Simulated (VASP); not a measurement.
Input of a VASP 6.6.1 run:

The input INCAR:

```
SYSTEM = AcTe
ALGO     = Normal         ! electronic algorithm
EDIFF    = 1E-6           ! SCF threshold, eV
ENCUT    = 500            ! plane-wave cutoff, eV
GGA      = PS             ! functional
GGA_COMPAT= .FALSE.      
ISIF     = 2              ! what is computed and relaxed
ISMEAR   = 0              ! smearing method
LASPH    = .TRUE.         ! aspherical terms in the spheres
LCHARG   = .TRUE.         ! write CHGCAR
LELF     = .TRUE.         ! ELF
LMAXMIX  = 6              ! l up to which the mixer works
LREAL    = .FALSE.        ! projectors in reciprocal space
LVHAR    = .TRUE.       
LWAVE    = .FALSE.        ! write WAVECAR
NBANDS   = 16             ! bands
NELM     = 200            ! most SCF steps
PREC     = Accurate       ! precision mode
SIGMA    = 0.05           ! smearing width, eV
```

The input KPOINTS:

```
k-points
0
G
  8 8 8
  0 0 0
```

Contents of POSCAR:

```
AcTe
1.0
    0.0000000000      3.2783475610      3.2783475610
    3.2783475610      0.0000000000      3.2783475610
    3.2783475610      3.2783475610      0.0000000000
Ac Te
1 1
Direct
    0.5000000000      0.5000000000      0.5000000000
    0.0000000000      0.0000000000      0.0000000000
```

Potentials or basis: VASP PAW PBE potentials, release 64 (Ac, Te).

The run is started by

```bash
$ cat potpaw_PBE.64/Ac/POTCAR potpaw_PBE.64/Te/POTCAR > POTCAR
$ mpirun -np 1 vasp_std > vasp.out
```

(1) Predict the pressure.

(2) Estimate the band gap on the k mesh.

Results:

(1) 1.3 GPa.

(2) zero (an odd number of electrons rules out a gap without spin polarisation).

Caveat: the PAW data sets were made with another functional, which shifts forces and pressure a little; spin-orbit coupling is left out, which moves the levels of the heavy elements; an odd number of electrons without spin polarisation forces a metal; a magnetic or distorted state may lie lower.

The PBEsol single point behind this (2 atoms in its input) needed 19 s on one MPI rank of Intel Xeon 6975P-C (Granite Rapids). The host was shared with other jobs, which can slow a run.
